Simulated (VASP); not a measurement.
# ZnO (P6_3mc) in VASP: a series of runs

Runs on ZnO. Level: PBE. Tasks: single point.

All numbers are computed with VASP 6.6.1; they aren't measurements. Logs are shortened: lines on timing, memory, paths and dates and some standing lists are left out, and cuts for length are marked.

### 1 The cell of the first run

The structure is hexagonal, space group P6_3mc (No. 186). Conventional cell: a = 3.205 Å, b = 3.205 Å, c = 5.122 Å, α = 90.00°, β = 90.00°, γ = 120.00°. Within 2.6 Å of Zn (site symmetry 3m) lie 4 O at 1.94 to 1.96 Å. Within 2.6 Å of O (site symmetry 3m) lie 4 Zn at 1.94 to 1.96 Å.

### 2 Single point, PBE

Input file INCAR:

```
  ALGO = Normal
  EDIFF = 1E-6
  ENCUT = 600
  GGA = PE
  GGA_COMPAT = False
  ISIF = 2
  ISMEAR = -1
  LASPH = True
  LCHARG = False
  LREAL = False
  LWAVE = False
  NBANDS = 26
  NELM = 120
  PREC = Accurate
  SIGMA = 0.05
```

Input file KPOINTS:

```
k-points
0
Gamma
  8 8 5
```

Input file POSCAR:

```
ZnO
1.0
    3.2048979100      0.0000000000      0.0000000000
   -1.6024489600      2.7755230100      0.0000000000
    0.0000000000      0.0000000000      5.1216000000
Zn O
2 2
Direct
    0.3333333300      0.6666666700      0.0000000000
    0.6666666700      0.3333333300      0.5000000000
    0.3333333300      0.6666666700      0.3833000000
    0.6666666700      0.3333333300      0.8833000000
```

Potentials or basis: VASP PAW PBE potentials, release 64 (Zn, O).

Command:

```console
cat potpaw_PBE.64/Zn/POTCAR potpaw_PBE.64/O/POTCAR > POTCAR
mpirun -np 1 vasp_std > vasp.out
```

OUTCAR:

```text
EDIFF = 1E-6
   ENCUT = 600
   GGA = PE
   ISIF = 2
   ISMEAR = -1
   LASPH = True
   LREAL = False
   NELM = 120
   PREC = Accurate

 ion  position               nearest neighbor table
   1  0.333  0.667  0.000-   4 1.94   4 1.94   4 1.94   3 1.96
   2  0.667  0.333  0.500-   3 1.94   3 1.94   3 1.94   4 1.96
   3  0.333  0.667  0.383-   2 1.94   2 1.94   2 1.94   1 1.96
   4  0.667  0.333  0.883-   1 1.94   1 1.94   1 1.94   2 1.96

  LATTYP: Found a hexagonal cell.
 ALAT       =     3.2048979100
 C/A-ratio  =     1.5980540235

  Lattice vectors:

 A1 = (   3.2048979100,   0.0000000000,   0.0000000000)
 A2 = (  -1.6024489600,   2.7755230100,   0.0000000000)
 A3 = (   0.0000000000,   0.0000000000,   5.1216000000)

Analysis of symmetry for initial positions (statically):
=====================================================================
 Subroutine PRICEL returns:
 Original cell was already a primitive cell.

 Routine SETGRP: Setting up the symmetry group for a
 hexagonal supercell.

 Subroutine GETGRP returns: Found 12 space group operations
 (whereof  6 operations were pure point group operations)
 out of a pool of 24 trial point group operations.

The static configuration has the point symmetry C_3v.
 The point group associated with its full space group is C_6v.

Analysis of symmetry for dynamics (positions and initial velocities):
=====================================================================
 Subroutine PRICEL returns:
 Original cell was already a primitive cell.

 Routine SETGRP: Setting up the symmetry group for a
 hexagonal supercell.

 Subroutine GETGRP returns: Found 12 space group operations
 (whereof  6 operations were pure point group operations)
 out of a pool of 24 trial point group operations.

The dynamic configuration has the point symmetry C_3v.
 The point group associated with its full space group is C_6v.

 Subroutine INISYM returns: Found 12 space group operations
 (whereof  6 operations are pure point group operations),
 and found     1 'primitive' translations

----------------------------------------------------------------------------------------

                                     Primitive cell

[... 77 lines left out ...]
   number of dos      NEDOS =    301   number of ions     NIONS =      4
   total plane-waves  NPLWV =  32928
   dimension x,y,z NGX =    28 NGY =   28 NGZ =   42
   dimension x,y,z NGXF=    56 NGYF=   56 NGZF=   84
   ions per type =               2   2
   NGX,Y,Z   is equivalent  to a cutoff of  14.52, 14.52, 13.63 a.u.
   NGXF,Y,Z  is equivalent  to a cutoff of  29.05, 29.05, 27.27 a.u.
 SYSTEM =  unknown system
   PREC   = accura    normal or accurate (medium, high low for compatibility)
   ISTART =      0    job   : 0-new  1-cont  2-samecut
   ICHARG =      2    charge: 1-file 2-atom 10-const
   ISPIN  =      1    spin polarized calculation?
   LNONCOLLINEAR =      F non collinear calculations
   LSORBIT =      F    spin-orbit coupling
   LASPH  =      T    aspherical Exc in radial PAW
   ENCUT  =  600.0 eV  44.10 Ry    6.64 a.u.   6.40  6.40 10.23*2*pi/ulx,y,z
   NELM   =    120;   NELMIN=  2; NELMDL= -5     # of ELM steps
   EDIFF  = 0.1E-05   stopping-criterion for ELM
   LREAL  =      F    real-space projection
[... 7 lines left out ...]
   TEBEG  =    0.0;   TEEND  =   0.0 temperature during run
   PSTRESS=    0.0 pullay stress
   NELECT =      36.0000    total number of electrons
   NUPDOWN=      -1.0000    fix difference up-down
   EMIN   =  10.00;   EMAX   =-10.00  energy-range for DOS
   EFERMI =   0.00;   METHOD = LEGACY
   ISMEAR =    -1;   SIGMA  =   0.05  broadening in eV -4-tet -1-fermi 0-gaus
   EFERMI_NEDOS =   21; number of points for ismear=-14 and -15
   IALGO  =     38    algorithm
   IMIX   =      4    mixing-type and parameters
     AMIX     =   0.40;   BMIX     =  1.00
     AMIX_MAG =   1.60;   BMIX_MAG =  1.00
  volume/ion in A,a.u.               =      11.39        76.86
  Fermi-wavevector in a.u.,A,eV,Ry     =   1.513517  2.860133 31.167343  2.290735
  Thomas-Fermi vector in A             =   2.623298
   LORBIT       =      0    0 simple, 1 ext, 2 COOP (PROOUT), +10 PAW based schemes
   GGA     = PE    functional components
   LHFCALC =     F    Hartree Fock is set to
   AEXX    =    0.0000 exact exchange contribution
   IVDW    =     0    specifies the selected vdW correction
   LEPSILON=     F    determine dielectric tensor
   LRPA    =     F    only Hartree local field effects (RPA)
 non-spin polarized calculation
  energy-cutoff  :      600.00
  volume of cell :       45.56
 maximum number of plane-waves:      1540
 NGX is ok and might be reduce to    28

 number of electron      35.9999989 magnetization

 Free energy of the ion-electron system (eV)
  ---------------------------------------------------
  ext. energy  EPLUGINS =         0.00000000
  ---------------------------------------------------
  free energy    TOTEN  =       -17.70302971 eV

  energy without entropy =      -17.70302735  energy(sigma->0) =      -17.70302853

 E-fermi :   2.0764     XC(G=0): -11.1468

 val. band max:        1.6157710795   @ k =   0.0000   0.0000   0.0000
 cond. band min:       2.4710082636   @ k =   0.0000   0.0000   0.0000
 fundamental gap:      0.8552371841
 Fermi energy:         2.0763867012

 k-point     1 :       0.0000    0.0000    0.0000
  band No.  band energies     occupation
      1     -16.8451      2.00000
      2     -16.0436      2.00000
      3      -4.3354      2.00000
      4      -4.3241      2.00000
      5      -4.3241      2.00000
      6      -4.2077      2.00000
[... 685 lines left out ...]
     25      15.4538      0.00000
     26      15.7039      0.00000

 [... further k-points ...]
[... 5 lines left out ...]
  --------------------------------------------------------------------------------------
  -------------------------------------------------------------------------------------
  Total        3.7768546      3.7768546      3.7389699     -0.0000000      0.0000000      0.0000000
  in kB      132.8238780    132.8238784    131.4915554     -0.0000002      0.0000000      0.0000000
  external PRESSURE =     132.3797706 kB  Pullay stress =       0.0000000 kB

 VOLUME and BASIS-vectors are now :
 -----------------------------------------------------------------------------
  energy-cutoff  :      600.00
  volume of cell :       45.56
      direct lattice vectors                 reciprocal lattice vectors
     3.204897910  0.000000000  0.000000000     0.312022419  0.180146228  0.000000000
    -1.602448960  2.775523010  0.000000000     0.000000000  0.360292455  0.000000000
     0.000000000  0.000000000  5.121600000     0.000000000  0.000000000  0.195251484

 POSITION                                       TOTAL-FORCE (eV/Angst)
 -----------------------------------------------------------------------------------
     -0.00000      1.85035      0.00000        -0.000000      0.000000      0.055018
      1.60245      0.92517      2.56080         0.000000     -0.000000      0.055018
     -0.00000      1.85035      1.96311         0.000000      0.000000     -0.055018
      1.60245      0.92517      4.52391        -0.000000      0.000000     -0.055018
 -----------------------------------------------------------------------------------
    total drift:                               -0.000016      0.000009     -0.000225

  FREE ENERGIE OF THE ION-ELECTRON SYSTEM (eV)
  ---------------------------------------------------
  free  energy   TOTEN  =       -17.7030297102 eV

  energy  without entropy=      -17.7030273522  energy(sigma->0) =      -17.70302853
```

OSZICAR:

```text
N       E                     dE             d eps       ncg     rms          rms(c)
DAV:   1     0.308672756616E+03    0.30867E+03   -0.19881E+04  1608   0.226E+03
DAV:   2     0.113469770715E+02   -0.29733E+03   -0.27776E+03  1650   0.439E+02
DAV:   3    -0.203402363203E+02   -0.31687E+02   -0.31263E+02  1724   0.143E+02
DAV:   4    -0.209493547854E+02   -0.60912E+00   -0.60782E+00  1736   0.201E+01
DAV:   5    -0.209523476377E+02   -0.29929E-02   -0.29926E-02  1714   0.145E+00    0.157E+01
DAV:   6    -0.175220001675E+02    0.34303E+01   -0.64381E+00  2390   0.605E+01    0.979E+00
DAV:   7    -0.177396069043E+02   -0.21761E+00   -0.29732E+00  1604   0.168E+01    0.579E+00
DAV:   8    -0.177513045766E+02   -0.11698E-01   -0.47656E-01  2298   0.787E+00    0.162E+00
DAV:   9    -0.177001076942E+02    0.51197E-01   -0.10707E-01  2324   0.672E+00    0.280E-01
DAV:  10    -0.177029731594E+02   -0.28655E-02   -0.37295E-02  1584   0.133E+00    0.142E-01
DAV:  11    -0.177029867212E+02   -0.13562E-04   -0.50470E-04  1654   0.194E-01    0.379E-02
DAV:  12    -0.177030303869E+02   -0.43666E-04   -0.58873E-05  1902   0.113E-01    0.235E-02
DAV:  13    -0.177030333802E+02   -0.29932E-05   -0.13881E-05  1690   0.450E-02    0.152E-02
DAV:  14    -0.177030299167E+02    0.34635E-05   -0.65887E-06  2022   0.336E-02    0.230E-03
DAV:  15    -0.177030297102E+02    0.20649E-06   -0.21131E-06  1042   0.137E-02
   1 F= -.17703030E+02 E0= -.17703029E+02  d E =-.235802E-05
```

stdout:

```text
POSCAR found type information on POSCAR ZnO
 POSCAR found :  2 types and       4 ions
 scaLAPACK will be used
 LDA part: xc-table for (Slater+PW92), standard interpolation
 POSCAR, INCAR and KPOINTS ok, starting setup
 FFT: planning ... GRIDC
 FFT: planning ... GRID_SOFT
 FFT: planning ... GRID
 WAVECAR not read
 entering main loop
```

Wall time 33 s (1 thread of Intel Xeon Platinum 8488C (Sapphire Rapids), shared host); peak memory 0.19 GiB.

What came out:

- Free energy: -17.7030 eV
- Pressure: 13.2 GPa
- Largest force: 0.055 eV/Å
- Band gap on the k mesh: 0.86 eV

Forces on the atoms (eV/Å):
```
Zn   0.000  0.000  0.055
Zn   0.000  0.000  0.055
O    0.000  0.000 -0.055
O    0.000  0.000 -0.055
```

Caveat: the cell stands under pressure. A hybrid or GW would open this gap; PBE tends to underestimate it.

### 3 Single point, PBE

Input file INCAR:

```
SYSTEM = ZnO
ALGO = Normal ; EDIFF = 1E-6
ENCUT = 600 ; GGA = PE
GGA_COMPAT = .FALSE. ; ISIF = 2
ISMEAR = -1 ; LASPH = .TRUE.
LCHARG = .FALSE. ; LREAL = .FALSE.
LWAVE = .FALSE. ; NBANDS = 26
NELM = 120 ; PREC = Accurate
SIGMA = 0.05
```

Input file KPOINTS:

```
k-points
0
G
  8 8 5
  0 0 0
```

POSCAR is that of step 2.

Potentials or basis: VASP PAW PBE potentials, release 64 (Zn, O).

Command:

```console
cat potpaw_PBE.64/Zn/POTCAR potpaw_PBE.64/O/POTCAR > POTCAR
mpirun -np 1 vasp_std > vasp.out
```

Wall time 32 s (1 thread of Intel Xeon Platinum 8488C (Sapphire Rapids), shared host); peak memory 0.19 GiB.

It converged, with:

- Free energy: -17.7030 eV
- Pressure: 13.2 GPa
- Largest force: 0.055 eV/Å
- Band gap on the k mesh: 0.86 eV

Forces in eV/Å, atoms in the order of the input:
```
Zn   0.000  0.000  0.055
Zn   0.000  0.000  0.055
O    0.000  0.000 -0.055
O    0.000  0.000 -0.055
```

Stress tensor (GPa, compression positive):
```
13.28  0.00  0.00
 0.00 13.28  0.00
 0.00  0.00 13.15
```

Levels at points of the mesh, in eV from the valence-band top:
```
           k point  band 16  band 17  band 18  band 19  band 20  band 21
(0.00, 0.00, 0.00)    -0.12     0.00     0.00     0.86     5.34     8.41
(0.50, 0.00, 0.00)    -2.43    -1.33    -0.94     5.96     6.91     7.71
```

Caveat: the cell stands under pressure.
